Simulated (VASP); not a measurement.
# MnSi in VASP: single point with PBE

Aim: the single point of MnSi with PBE.

Everything below comes from runs of VASP 6.6.1. Logs are shortened: lines on timing, memory, paths and dates and some standing lists are left out, and cuts for length are marked.

### 1 The cell of the first run

The cell holds a slab with vacuum, 24 atoms: a = 4.498 Å, b = 4.498 Å, c = 27.260 Å, α = 90.00°, β = 90.00°, γ = 90.00°.

### 2 Single point, PBE

INCAR reads:

```
ALGO = Normal
DIPOL = 0.5 0.5 0.500
EDIFF = 1E-6
ENCUT = 400
GGA = PE
GGA_COMPAT = False
IDIPOL = 3
ISIF = 2
ISMEAR = 0
LASPH = True
LCHARG = False
LDIPOL = True
LREAL = False
LWAVE = False
NBANDS = 120
NELM = 120
NELMDL = -8
PREC = Accurate
SIGMA = 0.1
```

KPOINTS reads:

```
k-points
0
Gamma
  8 8 1
```

POSCAR reads:

```
MnSi
1.0
    4.4976971732      0.0000000000      0.0000000000
    0.0000000000      4.4976971732      0.0000000000
    0.0000000000      0.0000000000     27.2595630626
Mn Si
12 12
Direct
    0.1565955534      0.5879946507      0.2864239736
    0.8544709789      0.1485663027      0.3106710087
    0.3588730781      0.3742608293      0.3552849800
    0.6336449729      0.8620003026      0.3951958930
    0.1349186770      0.6345280226      0.4393734255
    0.8640562413      0.1381148841      0.4770987769
    0.3640562240      0.3618851046      0.5229012242
    0.6349187101      0.8654719562      0.5606265684
    0.1336449849      0.6379997037      0.6048041013
    0.8588730376      0.1257391654      0.6447150201
    0.3544709256      0.3514337229      0.6893289976
    0.6565955051      0.9120053583      0.7135760249
    0.3465768540      0.0845167758      0.2769032866
    0.6640565998      0.6664705449      0.3054635046
    0.1473657074      0.8646140902      0.3624154188
    0.8383750011      0.3465351930      0.3911328217
    0.3479753712      0.1561686218      0.4432868165
    0.6530910713      0.6563241579      0.4747604293
    0.1530910825      0.8436758386      0.5252395672
    0.8479753885      0.3438313669      0.5567131852
    0.3383749926      0.1534647854      0.6088671763
    0.6473657165      0.6353859273      0.6375845816
    0.1640565337      0.8335294835      0.6945365020
    0.8465767927      0.4154832116      0.7230967160
```

Potentials or basis: VASP PAW PBE potentials, release 64 (Mn_pv, Si).

Run with:

```console
cat potpaw_PBE.64/Mn_pv/POTCAR potpaw_PBE.64/Si/POTCAR > POTCAR
mpirun -np 1 vasp_std > vasp.out
```

OUTCAR:

```text
EDIFF = 1E-6
   ENCUT = 400
   GGA = PE
   ISIF = 2
   ISMEAR = 0
   LASPH = True
   LREAL = False
   NELM = 120
   NELMDL = -8
   PREC = Accurate

 ion  position               nearest neighbor table
   1  0.157  0.588  0.286-   3 2.30  14 2.30  14 2.37  13 2.41  15 2.42  13 2.43   2 2.49   2 2.94

   2  0.854  0.149  0.311-  15 2.31  14 2.34  16 2.37  13 2.41  13 2.48  14 2.49   1 2.49   3 2.73
                             3 2.77   4 2.82   1 2.94
   3  0.359  0.374  0.355-   1 2.30  14 2.34  16 2.37  15 2.41  15 2.49  13 2.50  16 2.54  17 2.59
                             2 2.73   4 2.74   5 2.76   2 2.77   4 2.83
   4  0.634  0.862  0.395-  17 2.26  18 2.36  15 2.36  16 2.37  15 2.48  16 2.50  14 2.60   3 2.74
                             5 2.74   5 2.75   6 2.76   2 2.82   3 2.83
   5  0.135  0.635  0.439-  16 2.28  15 2.34  17 2.36  18 2.37  19 2.52  18 2.52  17 2.54   6 2.74
                             4 2.74   4 2.75   3 2.76   6 2.77   7 2.78
   6  0.864  0.138  0.477-  19 2.27  20 2.36  17 2.37  18 2.37  17 2.50  18 2.52  16 2.53   5 2.74
                             4 2.76   7 2.76   7 2.76   5 2.77   8 2.78
   7  0.364  0.362  0.523-  18 2.27  17 2.36  20 2.37  19 2.37  20 2.50  19 2.52  21 2.53   8 2.74
                             9 2.76   6 2.76   6 2.76   8 2.77   5 2.78
   8  0.635  0.865  0.561-  21 2.28  22 2.34  20 2.36  19 2.37  18 2.52  19 2.52  20 2.54   7 2.74
                             9 2.74   9 2.75  10 2.76   7 2.77   6 2.78
   9  0.134  0.638  0.605-  20 2.26  19 2.36  22 2.36  21 2.37  22 2.48  21 2.50  23 2.60  10 2.74
[... 16 lines left out ...]
                            16 2.76  18 2.77  18 2.77  19 2.78  16 2.83
  18  0.653  0.656  0.475-   7 2.27   4 2.36   6 2.37   5 2.37   6 2.52   8 2.52   5 2.52  19 2.77
                            19 2.77  17 2.77  17 2.77  20 2.78  16 2.80
  19  0.153  0.844  0.525-   6 2.27   9 2.36   7 2.37   8 2.37   7 2.52   5 2.52   8 2.52  18 2.77
                            18 2.77  20 2.77  20 2.77  17 2.78  21 2.80
  20  0.848  0.344  0.557-   9 2.26   8 2.36   6 2.36   7 2.37   7 2.50   8 2.54  10 2.59  22 2.72
                            21 2.76  19 2.77  19 2.77  18 2.78  21 2.83
  21  0.338  0.153  0.609-   8 2.28  11 2.37   9 2.37  10 2.37   9 2.50   7 2.53  10 2.54  22 2.69
                            20 2.76  19 2.80  22 2.82  20 2.83  23 2.85
  22  0.647  0.635  0.638-  11 2.31   8 2.34   9 2.36  10 2.41  12 2.42   9 2.48  10 2.49  24 2.69
                            21 2.69  20 2.72  23 2.82  21 2.82  23 2.93
  23  0.164  0.834  0.695-  12 2.30  11 2.34  10 2.34  12 2.37  11 2.49  24 2.49   9 2.60  22 2.82
                            21 2.85  22 2.93  24 3.08
  24  0.847  0.415  0.723-  12 2.41  11 2.41  12 2.43  11 2.48  23 2.49  10 2.50  22 2.69  23 3.08

  LATTYP: Found a simple tetragonal cell.
 ALAT       =     4.4976971732
 C/A-ratio  =     6.0607822210

  Lattice vectors:

 A1 = (   4.4976971732,   0.0000000000,   0.0000000000)
 A2 = (   0.0000000000,   4.4976971732,   0.0000000000)
 A3 = (   0.0000000000,   0.0000000000,  27.2595630626)

Analysis of symmetry for initial positions (statically):
=====================================================================
 Subroutine PRICEL returns:
 Original cell was already a primitive cell.

 Routine SETGRP: Setting up the symmetry group for a
 simple tetragonal supercell.

[... 192 lines left out ...]
   LEPSILON=     F    determine dielectric tensor
   LRPA    =     F    only Hartree local field effects (RPA)
 non-spin polarized calculation
 Gauss-broadening in eV      SIGMA  =   0.10
  energy-cutoff  :      400.00
  volume of cell :      551.44
 maximum number of plane-waves:     10089
 NGX is ok and might be reduce to    30
   NGX = 15   NGY = 15   NGZ = 89

 dipolmoment           0.000000      0.000000     -0.000000 electrons x Angstroem

 number of electron     203.9999925 magnetization

 dipolmoment           0.000000      0.000000      0.000010 electrons x Angstroem

 Free energy of the ion-electron system (eV)
  ---------------------------------------------------
  ext. energy  EPLUGINS =         0.00000000
  ---------------------------------------------------
  free energy    TOTEN  =      -177.35722001 eV

  energy without entropy =     -177.19463481  energy(sigma->0) =     -177.27592741

 E-fermi :   3.3350     XC(G=0):  -7.1381

 val. band max:        3.3330405100   @ k =  -0.1250   0.5000   0.0000
 cond. band min:       3.3376001707   @ k =  -0.1250   0.3750   0.0000
 fundamental gap:      0.0045596607
 Fermi energy:         3.3350271971

 k-point     1 :       0.0000    0.0000    0.0000
  band No.  band energies     occupation
      1     -44.8764      2.00000
      2     -44.8763      2.00000
      3     -44.6019      2.00000
      4     -44.6018      2.00000
      5     -44.5123      2.00000
      6     -44.5122      2.00000
[... 2797 lines left out ...]
    113       4.3190      0.00000
    114       4.4285      0.00000

 [... further k-points ...]

 [bands above 114 left out]

------------------------ aborting loop because EDIFF is reached ----------------------------------------

 vacuum level on the upper side and lower side of the slab       (xc-potential included)        -0.153        -0.153

  FORCE on cell =-STRESS in cart. coord.  units (eV):
  Direction    XX          YY          ZZ          XY          YZ          ZX
  --------------------------------------------------------------------------------------
  -------------------------------------------------------------------------------------
  Total       -2.2966428     -7.5854392     -1.3874608      0.0000000      0.0163642      0.0000000
  in kB       -6.6727481    -22.0390060     -4.0311781      0.0000000      0.0475452      0.0000000
  external PRESSURE =     -10.9143107 kB  Pullay stress =       0.0000000 kB

 VOLUME and BASIS-vectors are now :
 -----------------------------------------------------------------------------
  energy-cutoff  :      400.00
  volume of cell :      551.44
      direct lattice vectors                 reciprocal lattice vectors
     4.497697173  0.000000000  0.000000000     0.222336000  0.000000000  0.000000000
     0.000000000  4.497697173  0.000000000     0.000000000  0.222336000  0.000000000
     0.000000000  0.000000000 27.259563063     0.000000000  0.000000000  0.036684374

 POSITION                                       TOTAL-FORCE (eV/Angst)
 -----------------------------------------------------------------------------------
      0.70432      2.64462      7.80779         0.004509      0.003339     -0.037030
      3.84315      0.66821      8.46876        -0.009891      0.008181     -0.008594
      1.61410      1.68331      9.68491        -0.002533     -0.016976      0.017249
      2.84994      3.87702     10.77287         0.011999     -0.013918      0.000438
      0.60682      2.85391     11.97713         0.008243      0.009735      0.010356
      3.88626      0.62120     13.00550        -0.009754      0.008933     -0.009304
[... 16 lines left out ...]
      0.73788      3.74896     18.93276         0.002027     -0.007489     -0.006029
      3.80765      1.86872     19.71130        -0.000581      0.006993     -0.014116
 -----------------------------------------------------------------------------------
    total drift:                                0.004202      0.000448      0.002142

  FREE ENERGIE OF THE ION-ELECTRON SYSTEM (eV)
  ---------------------------------------------------
  free  energy   TOTEN  =      -177.3572200146 eV

  energy  without entropy=     -177.1946348099  energy(sigma->0) =     -177.27592741

 vacuum level on the upper side and lower side of the slab         7.755         7.755
```

OSZICAR:

```text
N       E                     dE             d eps       ncg     rms          rms(c)
DAV:   1     0.196521396989E+04    0.19652E+04   -0.10485E+05  7536   0.146E+03
DAV:   2    -0.338729294250E+02   -0.19991E+04   -0.19368E+04  6240   0.446E+02
DAV:   3    -0.199397547508E+03   -0.16552E+03   -0.15998E+03  7968   0.138E+02
[... 33 lines left out ...]
DAV:  37    -0.177357213830E+03   -0.12144E-04   -0.58269E-07  3760   0.328E-03    0.263E-03
DAV:  38    -0.177357216046E+03   -0.22158E-05   -0.17539E-07  3384   0.122E-03    0.244E-03
DAV:  39    -0.177357218148E+03   -0.21020E-05   -0.10410E-07  3440   0.902E-04    0.181E-03
DAV:  40    -0.177357219718E+03   -0.15709E-05   -0.99657E-08  3376   0.670E-04    0.142E-03
DAV:  41    -0.177357220015E+03   -0.29617E-06   -0.32687E-08  3288   0.450E-04
   1 F= -.17735722E+03 E0= -.17727593E+03  d E =-.162585E+00
```

stdout:

```text
POSCAR found type information on POSCAR MnSi
 POSCAR found :  2 types and      24 ions
 scaLAPACK will be used
 -----------------------------------------------------------------------------
|                                                                             |
|                                                                             |
|     You have a (more or less) 'large supercell' and for larger cells it     |
|     might be more efficient to use real-space projection operators.         |
|     Therefore, try LREAL= Auto in the INCAR file.                           |
|     Mind: For very accurate calculation, you might also keep the            |
|     reciprocal projection scheme (i.e. LREAL=.FALSE.).                      |
|                                                                             |
 -----------------------------------------------------------------------------

 LDA part: xc-table for (Slater+PW92), standard interpolation
 POSCAR, INCAR and KPOINTS ok, starting setup
 FFT: planning ... GRIDC
 FFT: planning ... GRID_SOFT
 FFT: planning ... GRID
 WAVECAR not read
 entering main loop
```

It took 49 min on 1 thread of AMD EPYC 9R45 (Zen 5), shared host; peak memory 0.87 GiB.

What came out:

| Quantity | Value |
| --- | --- |
| Free energy | -177.3572 eV |
| Largest force | 0.037 eV/Å |
| Band gap on the k mesh | zero (bands 102 and 103 overlap by 0.32 eV) |

Forces in eV/Å, atoms in the order of the input:
```
Mn   0.005  0.003 -0.037
Mn  -0.010  0.008 -0.009
Mn  -0.003 -0.017  0.017
Mn   0.012 -0.014  0.000
Mn   0.008  0.010  0.010
Mn  -0.010  0.009 -0.009
Mn  -0.010 -0.009  0.009
Mn   0.008 -0.010 -0.010
Mn   0.012  0.014  0.000
Mn  -0.003  0.017 -0.017
Mn  -0.010 -0.008  0.009
Mn   0.005 -0.003  0.037
Si  -0.001 -0.007  0.014
Si   0.002  0.007  0.006
Si   0.000  0.002  0.000
Si  -0.002  0.005  0.002
Si   0.000  0.003  0.002
Si  -0.001 -0.001 -0.001
Si  -0.001  0.001  0.001
Si   0.000 -0.003 -0.002
Si  -0.002 -0.005 -0.002
Si   0.000 -0.002  0.000
Si   0.002 -0.007 -0.006
Si  -0.001  0.007 -0.014
```

Levels at points of the mesh, in eV from the Fermi level:
| k point | band 99 | band 100 | band 101 | band 102 | band 103 | band 104 | band 105 | band 106 |
| --- | --- | --- | --- | --- | --- | --- | --- | --- |
| (0.00, 0.00, 0.00) | 0.02 | 0.08 | 0.12 | 0.21 | 0.24 | 0.32 | 0.37 | 0.39 |
| (0.50, 0.00, 0.00) | -0.22 | -0.22 | -0.12 | -0.12 | 0.03 | 0.03 | 0.17 | 0.17 |
| (0.00, 0.50, 0.00) | -0.27 | -0.18 | -0.17 | 0.04 | 0.08 | 0.12 | 0.18 | 0.33 |
| (0.50, 0.50, 0.00) | -0.32 | -0.32 | -0.22 | -0.22 | -0.11 | -0.11 | -0.03 | -0.03 |

Caveat: the run has no spin polarisation. Spin polarisation is off, so any magnetic state and its effect on volume and gap are missing.
